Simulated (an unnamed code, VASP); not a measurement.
# Au in VASP and in the unnamed code

```xyz
2
Lattice="2.9170 0.0000 0.0000 -1.4585 2.5262 0.0000 0.0000 0.0000 4.8900" Properties=species:S:1:pos:R:3 pbc="T T T"
Au    0.0000    1.6841    3.6675
Au    1.4585    0.8421    1.2225
```

Alike in both runs: task relaxation of cell and atoms; functional PBEsol; k mesh 18 × 18 × 10; occupations gaussian, width 0.1 eV; no spin polarisation.

|  | VASP | unnamed code |
| --- | --- | --- |
| version | VASP 6.6.1 | unnamed code |
| potentials or method | VASP PAW PBE potentials, release 64 (Au) | scalar-relativistic, plane waves, PAW |
| plane-wave cutoff (eV) | 600 | 420 |
| valence electrons in the cell | 22 | 38 |

|  | VASP | unnamed code | unnamed code less VASP |
| --- | --- | --- | --- |
| gap on the k mesh at the Fermi level, each at its own relaxed structure (eV) | none | none | - |
| relaxed volume (Å³/atom) | 17.01 | 17.03 | +0.015 |
| relaxed length of the cell vector where the two differ most in proportion (Å) | 4.786 | 4.789 | +0.0025 |

VASP's potentials were made for PBE, not for PBEsol. A gap of «none» marks a metal or a gap that the smearing closes. VASP's potentials hold 22 valence electrons a cell and the unnamed code's 38, so a difference there can come from the potentials and not from the codes.

Spin-orbit coupling is off throughout.

How long it took:

|  | VASP | unnamed code |
| --- | --- | --- |
| wall time | not given | 58 s |
| run on | 1 core | 1 thread |
| processor | AMD EPYC 7R13 (Zen 3) | Arm Neoverse V1 |
| launch command | `mpirun -np 1 vasp_std > vasp.out` | `dft run input.yaml --threads 1 --pin off --max-ram 2560MiB --backend cpu --events-out ev --progress --plain --runs-dir out` |

Each run was timed once on a host shared with other jobs, which can slow it. The unnamed code's time covers its whole relaxation, of 7 steps. The unnamed code was a development build.
